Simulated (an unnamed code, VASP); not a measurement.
**Two plane-wave programs on In2O3**

```
In O
1.0
     2.78820    1.60977    4.91787
    -2.78820    1.60977    4.91787
     0.00000   -3.21954    4.91787
In O
4 6
Direct
  0.85725 0.85725 0.85725
  0.64275 0.64275 0.64275
  0.14275 0.14275 0.14275
  0.35725 0.35725 0.35725
  0.04662 0.45338 0.75000
  0.75000 0.04662 0.45338
  0.45338 0.75000 0.04662
  0.95338 0.54662 0.25000
  0.25000 0.95338 0.54662
  0.54662 0.25000 0.95338
```

Alike in both runs: functional PBE; k mesh 6 × 6 × 6; occupations gaussian, width 0.02 eV; no spin polarisation.

The unnamed code relaxed the structure, and its values are those at the end. VASP's run is a single point on that final structure, the one shown.

|  | VASP | unnamed code |
| --- | --- | --- |
| version | VASP 6.6.1 | unnamed code |
| potentials or method | VASP PAW PBE potentials, release 64 (In_d, O) | scalar-relativistic, plane waves, PAW |
| plane-wave cutoff (eV) | 520 | 420 |
| valence electrons in the cell | 88 | 88 |

```tsv
	VASP	unnamed code	unnamed code less VASP
gap on the k mesh at the Fermi level (eV)	0.96	0.97	+0.007
least direct gap on the mesh (eV)	1.04	1.04	+0.007
pressure (GPa)	0.4	0.0	-0.40
rms of the force components (eV/Å)	0.011	0.004	-0.0066
```

The functional is the same, so the differences come from potentials, cutoffs and numerics.

Run times:

- unnamed code: 28 s of wall time on 1 thread of an Intel Xeon 6975P-C (Granite Rapids), started by `dft run input.yaml --threads 1 --pin off --max-ram 2560MiB --backend cpu --events-out ev --progress --plain --runs-dir out`.

Each time is that of a single run on a host shared with other jobs, which can slow it. The unnamed code's time covers its whole relaxation, of 4 steps. The unnamed code was a development build. These times show the scale of the cost.
